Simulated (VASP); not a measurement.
# Al14GeO24 (a cell with a defect) in VASP: single point with LDA

Aim: the single point of Al14GeO24 (a cell with a defect) with LDA.

All numbers are computed with VASP 6.6.1; they aren't measurements. Logs are shortened: lines on timing, memory, paths and dates and some standing lists are left out, and cuts for length are marked.

### Step 1. The cell of the first run

The cell holds a defect, 39 atoms: a = 5.181 Å, b = 10.361 Å, c = 10.361 Å, α = 55.29°, β = 55.29°, γ = 55.29°.

### Step 2. Single point, LDA

INCAR reads:

```
PREC = Accurate ; ENCUT = 520
EDIFF = 1E-6 ; ISMEAR = -1
SIGMA = 0.01 ; LREAL = Auto
LASPH = True ; NELM = 120
ALGO = Normal ; ISIF = 2
LWAVE = False ; LCHARG = False
GGA = CA ; NBANDS = 125
NELECT = 202.0 ; GGA_COMPAT = False
```

KPOINTS reads:

```
Automatic mesh
0
Gamma
  1 1 1
  0.25 0.25 0.25
```

POSCAR reads:

```
Al14GeO24
1.0
    2.4039417600      1.3879164200      4.3742070900
   -4.8078835200      2.7758328500      8.7484141900
    0.0000000000     -5.5516656900      8.7484141900
Ge Al O
1 14 24
Direct
    0.7515160400      0.3704046300      0.3786213300
    0.1436777100      0.0741935800      0.0756465400
    0.3603059600      0.1647827800      0.1730704000
    0.6415599200      0.3288893100      0.8186865400
    0.8442997200      0.4256115700      0.9329163600
    0.1758645400      0.0729279900      0.5715183500
    0.3263369600      0.1777726300      0.6763530900
    0.6584041500      0.8162253300      0.3235339500
    0.8606772000      0.9305375900      0.4204416200
    0.1575239800      0.5815181300      0.0722432300
    0.3450065900      0.6768855100      0.1678101800
    0.6523665900      0.8249049000      0.8225713200
    0.8499652400      0.9267019100      0.9242325700
    0.1424511000      0.5761276500      0.5843203200
    0.3587908500      0.6736323900      0.6749468500
    0.4539777800      0.0247174600      0.3725962000
    0.9781652600      0.1129584000      0.2730728100
    0.1018455900      0.3735893600      0.1984726300
    0.7476107700      0.2220670900      0.0285048400
    0.2510983600      0.2622547400      0.4870019400
    0.5560009900      0.4889821100      0.1112485600
    0.4402833800      0.0290833600      0.8742529600
    0.9353219400      0.1218994900      0.7884185300
    0.0484858100      0.3766312400      0.7244597500
    0.7510497000      0.1930254100      0.5562094000
    0.2522439000      0.2759061500      0.9696941900
    0.5242032600      0.4762296900      0.6362629300
    0.4009005900      0.5504685200      0.3757412400
    0.9465361900      0.6379002300      0.2602978300
    0.0636641800      0.8739982600      0.2184346100
    0.7511465500      0.7243091000      0.0249555800
    0.2503119700      0.7794947600      0.4732157700
    0.5702160900      0.9685140200      0.1212695200
    0.4387325100      0.5307957000      0.8751854200
    0.9321664900      0.6279889600      0.7806740900
    0.0620460300      0.8749582400      0.7201142300
    0.7550015900      0.7206758100      0.5271036000
    0.2511365400      0.7886123700      0.9606217700
    0.5669735100      0.9607575300      0.6273967900
```

Potentials or basis: VASP PAW LDA potentials, release 64 (Ge_d, Al, O).

The run is started by

```
$ cat potpaw_LDA.64/Ge_d/POTCAR potpaw_LDA.64/Al/POTCAR potpaw_LDA.64/O/POTCAR > POTCAR
$ mpirun -np 1 vasp_std > vasp.out
```

OUTCAR:

```text
PREC = Accurate
   ENCUT = 520
   EDIFF = 1E-6
   ISMEAR = -1
   LREAL = Auto
   LASPH = True
   NELM = 120
   ISIF = 2
   GGA = CA
   NELECT = 202.0

 ion  position               nearest neighbor table
   1  0.752  0.370  0.379-  25 1.71  18 1.71  28 1.71   6 2.93   7 2.93   3 2.98  14 2.98  11 3.00
                            10 3.00
   2  0.144  0.074  0.076-  30 1.86  19 1.87  22 1.89  17 1.90  26 1.98  33 2.04   3 2.59   9 2.76
                             5 2.81  13 2.83   3 3.23  11 3.27   7 3.29
   3  0.360  0.165  0.173-  18 1.87  17 1.88  16 1.88  19 1.88  33 1.91  26 1.98   2 2.59   8 2.80
                             4 2.85   1 2.98   2 3.23   6 3.31
   4  0.642  0.329  0.819-  27 1.80  26 1.87  23 1.88  24 1.98  34 2.00  19 2.04   5 2.73   7 2.75
                            15 2.76   3 2.85   5 3.25  13 3.28
   5  0.844  0.426  0.933-  21 1.79  26 1.88  35 1.90  19 1.98  34 2.01  24 2.02   4 2.73  10 2.76
                            14 2.80   2 2.81   4 3.25  12 3.26
   6  0.176  0.073  0.572-  20 1.81  25 1.86  16 1.88  36 1.92  39 1.92  23 2.06   7 2.50   9 2.75
                            13 2.84   1 2.93  15 3.29   3 3.31
   7  0.326  0.178  0.676-  20 1.81  25 1.86  24 1.88  22 1.92  23 1.92  39 2.06   6 2.50   4 2.75
                            12 2.84   1 2.93   2 3.29  14 3.31
   8  0.658  0.816  0.324-  29 1.79  32 1.88  33 1.90  37 1.98  30 2.01  16 2.02   9 2.73  11 2.76
                             3 2.80  15 2.81   9 3.25  13 3.26
   9  0.861  0.931  0.420-  17 1.80  32 1.87  39 1.88  16 1.98  30 2.00  37 2.04   8 2.73   6 2.75
                             2 2.76  14 2.85   8 3.25  12 3.28
  10  0.158  0.582  0.072-  29 1.86  18 1.87  34 1.88  21 1.90  31 1.91  38 1.97  11 2.49   5 2.76
                            13 2.78   1 3.00  15 3.27  11 3.36
  11  0.345  0.677  0.168-  21 1.86  28 1.87  30 1.88  29 1.90  31 1.91  38 1.98  10 2.49   8 2.76
                            12 2.78   1 3.00   2 3.27  10 3.36
  12  0.652  0.825  0.823-  39 1.83  35 1.84  38 1.84  31 1.97  22 1.99  36 1.99  13 2.64  11 2.78
                            15 2.83   7 2.84   5 3.26   9 3.28  13 3.28
  13  0.850  0.927  0.924-  23 1.83  33 1.84  38 1.84  31 1.97  36 1.99  22 1.99  12 2.64  10 2.78
                             2 2.83   6 2.84   8 3.26   4 3.28  12 3.28
  14  0.142  0.576  0.584-  28 1.87  27 1.88  24 1.88  37 1.88  35 1.92  32 1.98  15 2.59   5 2.80
                             9 2.85   1 2.98  15 3.23   7 3.31
  15  0.359  0.674  0.675-  34 1.86  37 1.87  36 1.89  27 1.90  32 1.98  35 2.04  14 2.59   4 2.76
                             8 2.81  12 2.83  14 3.23  10 3.27   6 3.29
  16  0.454  0.025  0.373-   3 1.88   6 1.88   9 1.98   8 2.02
  17  0.978  0.113  0.273-   9 1.80   3 1.88   2 1.90
  18  0.102  0.374  0.198-   1 1.71   3 1.87  10 1.87
  19  0.748  0.222  0.029-   2 1.87   3 1.88   5 1.98   4 2.04
  20  0.251  0.262  0.487-   6 1.81   7 1.81
  21  0.556  0.489  0.111-   5 1.79  11 1.86  10 1.90
  22  0.440  0.029  0.874-   2 1.89   7 1.92  12 1.99  13 1.99
  23  0.935  0.122  0.788-  13 1.83   4 1.88   7 1.92   6 2.06
  24  0.048  0.377  0.724-   7 1.88  14 1.88   4 1.98   5 2.02
  25  0.751  0.193  0.556-   1 1.71   7 1.86   6 1.86
  26  0.252  0.276  0.970-   4 1.87   5 1.88   2 1.98   3 1.98
  27  0.524  0.476  0.636-   4 1.80  14 1.88  15 1.90
  28  0.401  0.550  0.376-   1 1.71  14 1.87  11 1.87
  29  0.947  0.638  0.260-   8 1.79  10 1.86  11 1.90
  30  0.064  0.874  0.218-   2 1.86  11 1.88   9 2.00   8 2.01
  31  0.751  0.724  0.025-  11 1.91  10 1.91  13 1.97  12 1.97
  32  0.250  0.779  0.473-   9 1.87   8 1.88  15 1.98  14 1.98
  33  0.570  0.969  0.121-  13 1.84   8 1.90   3 1.91   2 2.04
  34  0.439  0.531  0.875-  15 1.86  10 1.88   4 2.00   5 2.01
  35  0.932  0.628  0.781-  12 1.84   5 1.90  14 1.92  15 2.04
  36  0.062  0.875  0.720-  15 1.89   6 1.92  13 1.99  12 1.99
  37  0.755  0.721  0.527-  15 1.87  14 1.88   8 1.98   9 2.04
  38  0.251  0.789  0.961-  12 1.84  13 1.84  10 1.97  11 1.98
  39  0.567  0.961  0.627-  12 1.83   9 1.88   6 1.92   7 2.06

  LATTYP: Found a base centered monoclinic cell.
 ALAT       =    14.1357249055
 B/A-ratio  =     0.6802457681
 C/A-ratio  =     0.3664920511
 COS(beta)  =    -0.1016821385

  Lattice vectors:

 A1 = (   7.2118252800,  -1.3879164300,  -4.3742071000)
 A2 = (   2.4039417600,   6.9395821100,  -4.3742071000)
 A3 = (   2.4039417600,   1.3879164200,   4.3742070900)

Analysis of symmetry for initial positions (statically):
=====================================================================
 Subroutine PRICEL returns:
 Original cell was already a primitive cell.

 Routine SETGRP: Setting up the symmetry group for a
 base centered monoclinic supercell.

 Subroutine GETGRP returns: Found  1 space group operations
[... 120 lines left out ...]
----------------------------------------------------------------------------------------

 KPOINTS: Automatic mesh

Automatic generation of k-mesh.
 Grid dimensions read from file:
 generate k-points for:    1    1    1

 Generating k-lattice:

  Cartesian coordinates                     Fractional coordinates (reciprocal lattice)
     0.207991728  0.120084080  0.076204287     1.000000000  0.000000000  0.000000000
    -0.103995864  0.060042040  0.038102144    -0.000000000  1.000000000  0.000000000
    -0.000000000 -0.120084080  0.038102144     0.000000000  0.000000000  1.000000000

  Length of vectors
     0.251967932  0.125983966  0.125983966

  Shift w.r.t. Gamma in fractional coordinates (k-lattice)
     0.250000000  0.250000000  0.250000000

 Subroutine IBZKPT returns following result:
 ===========================================

 Found      1 irreducible k-points:

 Following reciprocal coordinates:
            Coordinates               Weight
  0.250000  0.250000  0.250000      2.000000
   k-points           NKPTS =      1   k-points in BZ     NKDIM =      1   number of bands    NBANDS=    125
   number of dos      NEDOS =    301   number of ions     NIONS =     39
   total plane-waves  NPLWV = 256000
   dimension x,y,z NGX =    40 NGY =   80 NGZ =   80
   dimension x,y,z NGXF=    80 NGYF=  160 NGZF=  160
   ions per type =               1  14  24
   NGX,Y,Z   is equivalent  to a cutoff of  12.84, 12.84, 12.84 a.u.
   NGXF,Y,Z  is equivalent  to a cutoff of  25.67, 25.67, 25.67 a.u.
 SYSTEM =  unknown system
   PREC   = accura    normal or accurate (medium, high low for compatibility)
   ISTART =      0    job   : 0-new  1-cont  2-samecut
   ICHARG =      2    charge: 1-file 2-atom 10-const
   ISPIN  =      1    spin polarized calculation?
   LNONCOLLINEAR =      F non collinear calculations
   LSORBIT =      F    spin-orbit coupling
   LASPH  =      T    aspherical Exc in radial PAW
   ENCUT  =  520.0 eV  38.22 Ry    6.18 a.u.   9.63 19.27 19.27*2*pi/ulx,y,z
   NELM   =    120;   NELMIN=  2; NELMDL= -5     # of ELM steps
   EDIFF  = 0.1E-05   stopping-criterion for ELM
   LREAL  =      T    real-space projection
   EDIFFG = 0.1E-04   stopping-criterion for IOM
   NSW    =      0    number of steps for IOM
   IBRION =     -1    ionic relax: 0-MD 1-quasi-New 2-CG
   NFREE  =      0    steps in history (QN), initial steepest desc. (CG)
   ISIF   =      2    stress and relaxation
   ISYM   =      2    0-nonsym 1-usesym 2-fastsym
   POTIM  = 0.5000    time-step for ionic-motion
   TEBEG  =    0.0;   TEEND  =   0.0 temperature during run
   PSTRESS=    0.0 pullay stress
   NELECT =     202.0000    total number of electrons
   NUPDOWN=      -1.0000    fix difference up-down
   EMIN   =  10.00;   EMAX   =-10.00  energy-range for DOS
   EFERMI =   0.00;   METHOD = LEGACY
   ISMEAR =    -1;   SIGMA  =   0.01  broadening in eV -4-tet -1-fermi 0-gaus
   EFERMI_NEDOS =   21; number of points for ismear=-14 and -15
   IALGO  =     38    algorithm
   IMIX   =      4    mixing-type and parameters
     AMIX     =   0.40;   BMIX     =  1.00
     AMIX_MAG =   1.60;   BMIX_MAG =  1.00
  volume/ion in A,a.u.               =       8.98        60.61
  Fermi-wavevector in a.u.,A,eV,Ry     =   1.362676  2.575085 25.264474  1.856886
  Thomas-Fermi vector in A             =   2.489145
   LORBIT       =      0    0 simple, 1 ext, 2 COOP (PROOUT), +10 PAW based schemes
   GGA     = CA    functional components
   LHFCALC =     F    Hartree Fock is set to
   AEXX    =    0.0000 exact exchange contribution
   IVDW    =     0    specifies the selected vdW correction
   LEPSILON=     F    determine dielectric tensor
   LRPA    =     F    only Hartree local field effects (RPA)
 non-spin polarized calculation
  energy-cutoff  :      520.00
  volume of cell :      350.27
 maximum number of plane-waves:      9444
 NGX is ok and might be reduce to    40
   NGX = 19   NGY = 39   NGZ = 39

 number of electron     202.0000014 magnetization

 Free energy of the ion-electron system (eV)
  ---------------------------------------------------
  ext. energy  EPLUGINS =         0.00000000
  ---------------------------------------------------
  free energy    TOTEN  =      -300.28267987 eV

  energy without entropy =     -300.28267987  energy(sigma->0) =     -300.28267987

 E-fermi :   6.6546     XC(G=0): -11.9852

 val. band max:        6.4157687847   @ k =   0.2500   0.2500   0.2500
 cond. band min:       9.2487585777   @ k =   0.2500   0.2500   0.2500
 fundamental gap:      2.8329897931
 Fermi energy:         6.6546474764

 k-point     1 :       0.2500    0.2500    0.2500
  band No.  band energies     occupation
      1     -19.7435      2.00000
      2     -19.6449      2.00000
      3     -19.6291      2.00000
      4     -19.4780      2.00000
      5     -19.4754      2.00000
      6     -14.0430      2.00000
[... 105 lines left out ...]
    112      14.5833      0.00000
    113      14.7202      0.00000
 [bands above 113 left out]

------------------------ aborting loop because EDIFF is reached ----------------------------------------

  FORCE on cell =-STRESS in cart. coord.  units (eV):
  Direction    XX          YY          ZZ          XY          YZ          ZX
  --------------------------------------------------------------------------------------
  -------------------------------------------------------------------------------------
  Total       13.2845687     13.6574298      6.2613351     -0.2947905     -0.5464995     -0.9590207
  in kB       60.7659373     62.4714693     28.6404403     -1.3484234     -2.4997842     -4.3867282
  external PRESSURE =      50.6259490 kB  Pullay stress =       0.0000000 kB

 VOLUME and BASIS-vectors are now :
 -----------------------------------------------------------------------------
  energy-cutoff  :      520.00
  volume of cell :      350.27
      direct lattice vectors                 reciprocal lattice vectors
     2.403941760  1.387916420  4.374207090     0.207991728  0.120084080  0.076204287
    -4.807883520  2.775832850  8.748414190    -0.103995864  0.060042040  0.038102144
     0.000000000 -5.551665690  8.748414190    -0.000000000 -0.120084080  0.038102144

 POSITION                                       TOTAL-FORCE (eV/Angst)
 -----------------------------------------------------------------------------------
      0.02574     -0.03076      9.84008        -0.009323     -0.001762      0.000891
     -0.01132     -0.01460      1.93934        -0.016632      0.005692      0.044576
      0.07390     -0.00334      4.53173        -0.048928      0.003362     -0.009600
     -0.03899     -2.74170     12.84578         0.012944     -0.006878      0.016295
     -0.01664     -2.82600     15.57811        -0.009047     -0.012205     -0.010914
      0.07214     -2.72636      6.40715        -0.022353     -0.022821     -0.011889
[... 31 lines left out ...]
     -3.18784     -2.79544     16.40155         0.049794     -0.084035     -0.000317
     -3.25624     -0.02928     16.37389        -0.102922     -0.008681     -0.005123
 -----------------------------------------------------------------------------------
    total drift:                               -0.004672      0.011631     -0.000362

  FREE ENERGIE OF THE ION-ELECTRON SYSTEM (eV)
  ---------------------------------------------------
  free  energy   TOTEN  =      -300.2826798707 eV

  energy  without entropy=     -300.2826798707  energy(sigma->0) =     -300.28267987
```

It took 2.9 min on 1 thread of Intel Xeon (Emerald Rapids), shared host; peak memory 0.41 GiB.

What came out:

- Free energy: -300.2827 eV
- Largest force: 0.345 eV/Å

Forces in eV/Å, atoms in the order of the input:
```
Ge  -0.009 -0.002  0.001
Al  -0.017  0.006  0.045
Al  -0.049  0.003 -0.010
Al   0.013 -0.007  0.016
Al  -0.009 -0.012 -0.011
Al  -0.022 -0.023 -0.012
Al   0.034  0.012  0.005
Al   0.004 -0.009  0.015
Al   0.006 -0.012 -0.017
Al   0.038 -0.056  0.013
Al   0.030 -0.060 -0.014
Al  -0.008  0.003  0.001
Al   0.001  0.002  0.003
Al   0.016  0.035  0.007
Al   0.004  0.016 -0.043
O    0.109 -0.007 -0.011
O    0.274  0.134 -0.067
O   -0.089 -0.149 -0.020
O   -0.035  0.079 -0.025
O    0.176 -0.297 -0.008
O   -0.232  0.193 -0.074
O    0.095 -0.003 -0.005
O    0.058  0.076  0.002
O   -0.054 -0.101  0.017
O   -0.088  0.169  0.005
O    0.058 -0.083  0.000
O   -0.248 -0.176  0.070
O    0.173  0.018  0.013
O   -0.043  0.305  0.066
O   -0.048 -0.072 -0.014
O   -0.060  0.112 -0.001
O    0.041 -0.091  0.007
O   -0.105  0.007  0.002
O    0.089  0.006  0.018
O    0.053  0.091 -0.007
O   -0.048 -0.083  0.012
O   -0.058  0.068  0.026
O    0.050 -0.084  0.000
O   -0.103 -0.009 -0.005
```

Levels at points of the mesh, in eV from the Fermi level:
| k point | band 97 | band 98 | band 99 | band 100 | band 101 | band 102 | band 103 | band 104 | band 105 | band 106 |
| --- | --- | --- | --- | --- | --- | --- | --- | --- | --- | --- |
| (0.25, 0.25, 0.25) | -1.50 | -1.28 | -1.18 | -0.88 | -0.24 | 2.59 | 3.89 | 5.55 | 6.72 | 6.97 |

Caveat: the k points lie up to 1.22 Å⁻¹ apart, too coarse for converged energies, forces and pressures; the cell carries a net charge on a neutralising background, which shifts energy and pressure; the cell is charged against a uniform background, so pressure and absolute levels hang on convention.
